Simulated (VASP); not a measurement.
TiO2: relaxation of cell and atoms with revPBE+D4

TiO2:

```xyz
6
Lattice="-1.8921 1.8921 4.7573 1.8921 -1.8921 4.7573 1.8921 1.8921 -4.7573" Properties=species:S:1:pos:R:3 pbc="T T T"
Ti    0.0000    1.8921    2.3786
Ti    0.0000    0.0000    0.0000
O     0.0000    0.0000    7.5346
O     0.0000    1.8921    0.3987
O     0.0000    1.8921    4.3586
O     0.0000    0.0000    1.9800
```

```yaml
Program: VASP 6.6.1
Task: relaxation of cell and atoms
Functional: revPBE
Dispersion: D4
Potentials_or_basis: VASP PAW PBE potentials, release 64 (Ti_sv, O)
Cutoff: 600 eV
k_mesh: 10 × 10 × 10
Occupations: fermi-dirac, width 0.05 eV
Spin: no spin polarisation
Dipole_correction: no
Further_INCAR_settings: ALGO = Normal; EDIFF = 1e-07; IBRION = 2; EDIFFG = -0.01; NSW = 60; ISIF = 3
```

```json
{
 "Relaxed volume": "11.39 Å³/atom",
 "Relaxed cell": "a = 5.474 Å, b = 5.474 Å, c = 5.474 Å, α = 139.57°, β = 139.57°, γ = 58.51°",
 "Space group after relaxing (to 0.1 Å)": "I4_1/amd (No. 141)",
 "Energy gained by relaxing": "0.5 meV/atom",
 "Ionic steps": "4",
 "Pressure after relaxing": "0.1 GPa",
 "Band gap on the k mesh": "2.13 eV (least direct gap 2.47 eV)",
 "Dispersion energy per atom": "-0.375 eV"
}
```

Stress tensor (GPa, compression positive):
```
 0.14  0.00  0.00
 0.00  0.14  0.00
 0.00  0.00 -0.05
```

The path:
| step | energy change (eV) | largest force (eV/Å) | pressure (GPa) | volume (Å³) |
| --- | --- | --- | --- | --- |
| 1 | 0.0000 | 0.1452 | 1.07 | 68.13 |
| 2 | 0.0001 | 0.0932 | -1.56 | 68.87 |
| 3 | -0.0029 | 0.0242 | -0.26 | 68.49 |
| 4 | -0.0030 | 0.0003 | 0.08 | 68.36 |

Final structure:
```cif
data_structure
_symmetry_space_group_name_H-M 'P 1'
_symmetry_Int_Tables_number 1
_cell_length_a 5.4739
_cell_length_b 5.4739
_cell_length_c 5.4739
_cell_angle_alpha 139.566
_cell_angle_beta 139.566
_cell_angle_gamma 58.513
_cell_volume 68.36
loop_
_atom_site_label
_atom_site_type_symbol
_atom_site_fract_x
_atom_site_fract_y
_atom_site_fract_z
_atom_site_occupancy
Ti1 Ti 0.75000 0.25000 0.50000 1
Ti2 Ti 0.00000 0.00000 0.00000 1
O1 O 0.79140 0.79140 0.00000 1
O2 O 0.54140 0.04140 0.50000 1
O3 O 0.95860 0.45860 0.50000 1
O4 O 0.20860 0.20860 0.00000 1
```

Levels at points of the mesh, in eV from the valence-band top:
```
           k point  band 20  band 21  band 22  band 23  band 24  band 25  band 26  band 27  band 28
(0.00, 0.00, 0.00)    -0.78    -0.78    -0.78    -0.47    -0.47     2.13     2.84     3.96     3.96
(0.50, 0.00, 0.00)    -1.95    -1.93    -0.94    -0.86    -0.65     3.24     3.54     3.55     3.65
(0.50, 0.50, 0.00)    -2.65    -2.06    -2.06    -0.03    -0.03     3.34     3.34     3.80     3.80
(0.50, 0.50, 0.50)    -1.34    -1.27    -1.27    -0.13    -0.13     2.47     2.47     3.76     3.76
```

Run time: 24 min on 1 thread of AMD EPYC 7R13 Processor (Zen 3), on a shared host, peak memory 0.44 GiB.

Caveat: the PAW data sets were made with another functional, which shifts forces and pressure a little. A k mesh can miss the band edges.
